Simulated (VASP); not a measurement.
# WC: single point with PBEsol+D3(BJ)

WC:

```
W C
1.0
     0.00000    2.19268    2.19268
     2.19268    0.00000    2.19268
     2.19268    2.19268    0.00000
W C
1 1
Direct
  0.00000 0.00000 0.00000
  0.50000 0.50000 0.50000
```

```yaml
Program: VASP 6.6.1
Task: single point
Functional: PBEsol
Dispersion: D3(BJ)
Potentials_or_basis: VASP PAW PBE potentials, release 64 (W_sv, C)
Cutoff: 600 eV
k_mesh: 11 × 11 × 11
Occupations: fermi-dirac, width 0.1 eV
Spin: no spin polarisation
Dipole_correction: no
Further_INCAR_settings: ALGO = Normal; EDIFF = 1e-06; NBANDS = 16
```

```yaml
Pressure: -15.7 GPa
Band_gap_on_the_k_mesh: zero (bands 9 and 10 overlap by 3.07 eV)
Dispersion_energy_per_atom: -0.442 eV
```

Levels at points of the mesh, in eV from the Fermi level:
```
           k point  band 5  band 6  band 7  band 8  band 9  band 10  band 11  band 12  band 13  band 14
(0.00, 0.00, 0.00)  -15.77   -2.75   -2.75   -2.75   -1.02    -1.02    -1.02    -0.96    -0.96     6.54
```

Run time: 20 s on 1 thread of Intel Xeon 8481C, with other jobs on the host, peak memory 0.19 GiB.

Caveat: three body term missing; the cell stands under tension; the PAW data sets were made with another functional, which shifts forces and pressure a little; spin-orbit coupling is left out, which moves the levels of the heavy elements.
